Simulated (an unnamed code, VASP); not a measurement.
Cu8HO8 in VASP and in the unnamed code

```
CELL_PARAMETERS angstrom
4.67320 -3.47700 0.00000
4.67320 3.47700 0.00000
-0.76216 0.00000 5.06194
ATOMIC_POSITIONS crystal
Cu 0.99321 0.23761 0.01950
Cu 0.25363 0.99572 0.50366
Cu 0.01447 0.74871 0.98147
Cu 0.23983 0.46986 0.54924
Cu 0.50279 0.22952 0.00820
Cu 0.76127 0.99115 0.49500
Cu 0.52583 0.75235 0.97018
Cu 0.76573 0.48953 0.49576
O 0.26816 0.23010 0.26923
O 0.22080 0.23499 0.78717
O 0.29780 0.75819 0.21219
O 0.24274 0.76084 0.72927
O 0.76892 0.22250 0.25653
O 0.72944 0.25826 0.75723
O 0.79364 0.72489 0.23278
O 0.74665 0.76128 0.73189
H 0.34971 0.60139 0.29833
```

Alike in both runs: functional LDA; k mesh 2 × 2 × 2; occupations gaussian, width 0.02 eV; collinear spin.

The unnamed code relaxed the structure, and its values are those at the end. VASP's run is a single point on that final structure, the one shown.

|  | VASP | unnamed code |
| --- | --- | --- |
| version | VASP 6.6.1 | unnamed code |
| potentials or method | VASP PAW LDA potentials, release 64 (Cu, O, H), cutoff 520 eV | scalar-relativistic, plane waves, PAW |
| valence electrons in the cell | 137 | 201 |

The unnamed code gave:

* rms of the force components (eV/Å): 0.004
* net moment per atom (μB): 0.00

Problem. Estimate VASP's values.

Solution. rms of the force components (eV/Å): 0.030; net moment per atom (μB): 0.00.

LDA's correlation is that of Perdew and Zunger in VASP and of Perdew and Wang (1992) in the unnamed code. VASP's potentials hold 137 valence electrons a cell and the unnamed code's 201, so a difference there can come from the potentials and not from the codes. The unnamed code's warnings: filled band counts differ across k points, seeded moment not kept.

The k mesh is coarse, so the values compare programs but aren't converged.

Time and hardware:

- unnamed code: 296 s of wall time on 2 threads of an AMD EPYC 7B13 (Zen 3), started by `dft run input.yaml --threads 2 --pin off --max-ram 5120MiB --backend cpu --events-out ev --progress --plain --runs-dir out`.

Each run was timed once on a shared host, so it is rough. The unnamed code's time covers its whole relaxation, of 15 steps. The unnamed code was a development build.
